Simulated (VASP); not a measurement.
Set up this calculation in VASP 6.6.1, as the native input.

```
Task                   : single point
Functional             : PBE
Potentials or basis    : VASP PAW PBE potentials, release 64 (Tm_3, Sb, Cl), 4f in core
Cutoff                 : 500 eV
k mesh                 : 12 × 12 × 4
Occupations            : gaussian, width 0.1 eV
Spin                   : no spin polarisation
Dipole correction      : no
Further INCAR settings : ALGO = Normal; EDIFF = 1e-06; NBANDS = 24
```

The structure of TmSb2Cl2 lies in POSCAR:

```
TmSb2Cl2
1.0
    5.4742924156      0.0000000000      0.0000000000
   -2.7371462078      4.7408762997      0.0000000000
    0.0000000000      0.0000000000      6.9758504665
Tm Sb Cl
1 2 2
Direct
    0.0000000000      0.0000000000      0.5000000000
    0.6666666667      0.3333333333      0.5618162842
    0.3333333333      0.6666666667      0.4381837158
    0.6666666667      0.3333333333      0.1986100109
    0.3333333333      0.6666666667      0.8013899891
```

The cell was generated, and may not be a known phase.

These files were run (other wordings do the same):

INCAR

```
SYSTEM = TmSb2Cl2
ALGO     = Normal         ! electronic algorithm
EDIFF    = 1E-6           ! SCF threshold, eV
ENCUT    = 500            ! plane-wave cutoff, eV
GGA      = PE             ! functional
GGA_COMPAT= .FALSE.      
ISIF     = 2              ! what is computed and relaxed
ISMEAR   = 0              ! smearing method
LASPH    = .TRUE.         ! aspherical terms in the spheres
LCHARG   = .FALSE.        ! write CHGCAR
LMAXMIX  = 6              ! l up to which the mixer works
LREAL    = .FALSE.        ! projectors in reciprocal space
LWAVE    = .FALSE.        ! write WAVECAR
NBANDS   = 24             ! bands
NELM     = 200            ! most SCF steps
PREC     = Accurate       ! precision mode
SIGMA    = 0.1            ! smearing width, eV
```

KPOINTS

```
k-points
0
G
  12 12 4
  0 0 0
```

Potentials or basis: VASP PAW PBE potentials, release 64 (Tm_3, Sb, Cl), 4f in core.

Run with:

```console
$ cat potpaw_PBE.64/Tm_3/POTCAR potpaw_PBE.64/Sb/POTCAR potpaw_PBE.64/Cl/POTCAR > POTCAR
$ mpirun -np 1 vasp_std > vasp.out
```

It gave:

* Pressure: 0.1 GPa
* Largest force: 0.027 eV/Å
* Band gap on the k mesh: zero (an odd number of electrons rules out a gap without spin polarisation)

Caveat: spin-orbit coupling is left out, which moves the levels of the heavy elements; the 4f electrons are frozen in the core, so they carry no moment and show no levels; an odd number of electrons without spin polarisation forces a metal; a magnetic or distorted state may lie lower; the run has no spin polarisation.

It took 2.5 min on 1 thread of Intel(R) Xeon(R) 6975P-C (Granite Rapids) (shared host), peak memory 0.47 GiB.
